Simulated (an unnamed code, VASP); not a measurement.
## HfC in VASP and in the unnamed code

```xyz
2
Lattice="0.0000 2.3250 2.3018 2.3250 0.0000 2.3018 2.3250 2.3250 0.0000" Properties=species:S:1:pos:R:3 pbc="T T T"
Hf    2.3250    2.3250    2.3018
C     0.0000    0.0000    0.0000
```

Change from the starting cell: zz strain of -1 %.

Alike in both runs: task single point; functional PBEsol; k mesh 15 × 15 × 15; occupations fermi-dirac, width 0.05 eV; no spin polarisation.

```csv
,VASP,unnamed code
version,VASP 6.6.1,unnamed code
potentials or method,"VASP PAW PBE potentials, release 64 (Hf_pv, C), cutoff 520 eV","all-electron LAPW, scalar-relativistic"
```

```tsv
	VASP	unnamed code	unnamed code less VASP
pressure (GPa)	-4.6	-4.2	+0.46
traceless stress, the component that is largest in VASP (GPa)	2.71	2.65	-0.052
```

VASP's potentials were made for PBE, not for PBEsol. The unnamed code ran all-electron here, and VASP with PAW potentials.

Neither program's run includes spin-orbit coupling.

Time and hardware:

|  | VASP | unnamed code |
| --- | --- | --- |
| wall time | not given | 80 s |
| run on | 1 core | 1 thread |
| processor | AMD EPYC 7R13 (Zen 3) | Arm Neoverse V1 |
| launch command | `mpirun -np 1 vasp_std > vasp.out` | `dft run input.yaml --threads 1 --pin off --max-ram 3072MiB --backend cpu --events-out ev --progress --plain --runs-dir out` |

Each run was timed once on a shared host, so it is rough. A time includes anything else that the run computed. The unnamed code was a development build.
